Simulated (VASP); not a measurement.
The system is TePb (rocksalt type).

```
Pb Te
1.0
     0.00000    3.08538    3.08538
     3.08538    0.00000    3.08538
     3.08538    3.08538    0.00000
Pb Te
1 1
Direct
  0.00000 0.00000 0.00000
  0.50000 0.50000 0.50000
```

| Property | Result |
| --- | --- |
| Program | VASP 6.6.1 |
| Task | relaxation of cell and atoms |
| Functional | PBE |
| Potentials or basis | VASP PAW PBE potentials, release 64 (Pb_d, Te) |
| Cutoff | 500 eV |
| k mesh | 9 × 9 × 9 |
| Occupations | fermi-dirac, width 0.02 eV |
| Spin | no spin polarisation |

At the start: pressure 11.0 GPa; volume 29.37 Å³/atom.

Task: Where does the relaxation end?

Result: Over 3 steps the energy falls by 175.1 meV/atom and the volume is 35.37 Å³/atom (+20.4 %); space group Fm-3m (No. 225, to 0.1 Å) before and after.

The path:
| step | energy change (eV) | largest force (eV/Å) | pressure (GPa) | volume (Å³) |
| --- | --- | --- | --- | --- |
| 1 | 0.0000 | 0.0000 | 11.00 | 58.74 |
| 2 | -0.2846 | 0.0000 | -2.87 | 77.61 |
| 3 | -0.3501 | 0.0000 | 0.06 | 70.75 |

Final structure:
```xyz
2
Lattice="0.0000 3.2827 3.2827 3.2827 0.0000 3.2827 3.2827 3.2827 0.0000" Properties=species:S:1:pos:R:3 pbc="T T T"
Pb    0.0000    0.0000    0.0000
Te    3.2827    3.2827    3.2827
```

Caveat: the volume moved by over 15 % at a fixed basis, so the end points are rough.

Cost: the PBE cell relaxation behind this (2 atoms in its input) took 2 min (wall time) on one MPI rank of Intel Xeon 8481C. Launch command: `mpirun -np 1 vasp_std > vasp.out`. The host was shared, so the time is rough.
